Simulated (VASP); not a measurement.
Ni, 1 atom in the cell. The structure is cubic, space group Fm-3m (No. 225). The conventional cell has a = 3.425 Å, b = 3.425 Å, c = 3.425 Å, α = 90.00°, β = 90.00°, γ = 90.00°. Within 3.2 Å of Ni (site symmetry m-3m) lie 12 Ni at 2.42 Å. 

- Program: VASP 6.6.1
- Task: single point
- Functional: LDA
- Potentials or basis: VASP PAW LDA potentials, release 64 (Ni)
- Cutoff: 520 eV
- k mesh: 21 × 21 × 21
- Occupations: fermi-dirac, width 0.1 eV
- Spin: collinear spin, ferromagnetic start
- Starting moments: [1.0] μB
- Dipole correction: no
- Further INCAR settings: ALGO = Normal; EDIFF = 1e-07; NBANDS = 15

Potentials or basis: VASP PAW LDA potentials, release 64 (Ni).

Command:

```bash
$ cat potpaw_LDA.64/Ni/POTCAR > POTCAR
$ mpirun -np 1 vasp_std > vasp.out
```

Hardware: 1 thread of Intel(R) Xeon(R) 6975P-C (Granite Rapids), on a shared host.

Task: Estimate the wall time of this run.

Result: It took 42 s on 1 thread of Intel(R) Xeon(R) 6975P-C (Granite Rapids) (shared host), peak memory 0.17 GiB. Counts: scf iterations 13, k points 286.
